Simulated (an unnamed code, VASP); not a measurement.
# SiO2: VASP beside the unnamed code

Contents of INCAR:

```
  PREC = Accurate
  ENCUT = 520
  EDIFF = 1E-8
  ISMEAR = -1
  SIGMA = 0.03
  LREAL = F
  LASPH = T
  NELM = 120
  ALGO = Normal
  ISIF = 2
  LWAVE = F
  LCHARG = F
  GGA = PS
  LEFG = T
  NBANDS = 25
  GGA_COMPAT = F
```

The input KPOINTS:

```
regular mesh
0
Gamma
  7 7 7
```

File POSCAR:

```
SiO2
1.0
   -2.4352305000      2.3603505000      3.7440000000
    2.3603505000     -2.4352305000      3.7440000000
    2.3877495000      2.3877495000     -3.7914810000
Si O
2 4
Direct
    0.0000000000      0.0000000000      0.0000000000
    0.7500000000      0.2500000000      0.5000000000
    0.9983800000      0.6250000000      0.8733800000
    0.3750000000      0.2483800000      0.3733800000
    0.7516200000      0.1250000000      0.1266200000
    0.8750000000      0.0016200000      0.6266200000
```

Input for the unnamed code:

```yaml
crystal:
  lattice:
    - [-2.4352305, 2.3603505, 3.744]
    - [2.3603505, -2.4352305, 3.744]
    - [2.3877495, 2.3877495, -3.791481]
  atoms:
    - { symbol: Si, position: [0.0, 0.0, 0.0] }
    - { symbol: Si, position: [0.75, 0.25, 0.5] }
    - { symbol: O, position: [0.99838, 0.625, 0.87338] }
    - { symbol: O, position: [0.375, 0.24838, 0.37338] }
    - { symbol: O, position: [0.75162, 0.125, 0.12662] }
    - { symbol: O, position: [0.875, 0.00162, 0.62662] }
kpoints:
  mp_grid: { grid: [7, 7, 7] }
scf:
  occupations: { method: fermi_dirac, width: 0.03 }
hamiltonian:
  xc: pbesol
  pseudopotentials: { kind: paw }
output:
  forces: true
  stress: true
  eigenvalues: true
  efg: { contact_densities: true }
```

Change from the starting cell: equal xy, yz and zx shear strains of -2 %, PAW files.

Alike in both runs: task electric field gradients; functional PBEsol; k mesh 7 × 7 × 7; occupations fermi-dirac, width 0.03 eV; no spin polarisation.

```csv
,VASP,unnamed code
version,VASP 6.6.1,unnamed code
potentials or method,"VASP PAW PBE potentials, release 64 (Si, O)","PAW with the unnamed code's default frozen-core files, scalar-relativistic"
plane-wave cutoff (eV),520,420
valence electrons in the cell,32,32
```

|  | VASP | unnamed code | unnamed code less VASP |
| --- | --- | --- | --- |
| gap on the k mesh at the Fermi level (eV) | 5.93 | 5.93 | +0.001 |
| pressure (GPa) | 1.9 | 1.3 | -0.57 |
| traceless stress, the component that is largest in VASP (GPa) | 3.78 | 3.72 | -0.057 |
| rms of the force components (eV/Å) | 0.506 | 0.495 | -0.0118 |
| size of Vzz on the site where it differs most (V/Å²) | 79.2 | 83.7 | +4.51 |

VASP's potentials were made for PBE, not for PBEsol. Atom by atom the forces differ by 0.019 eV/Å (rms over components). With one functional, cell and mesh, what is left measures potentials, basis and numerics.

Run times:

|  | VASP | unnamed code |
| --- | --- | --- |
| wall time | not given | 11 s |
| run on | 1 core | 2 threads |
| processor | virtual AMD Turin | Arm Neoverse V2 |
| launch command | `mpirun -np 1 vasp_std > vasp.out` | `dft run input.yaml --threads 2 --pin off --max-ram 8192MiB --backend cpu --events-out ev --progress --plain --runs-dir out` |

Each run was timed once on a host shared with other jobs, which can slow it. A run may also have computed things that aren't shown. The unnamed code was a development build. These times show the scale of the cost.
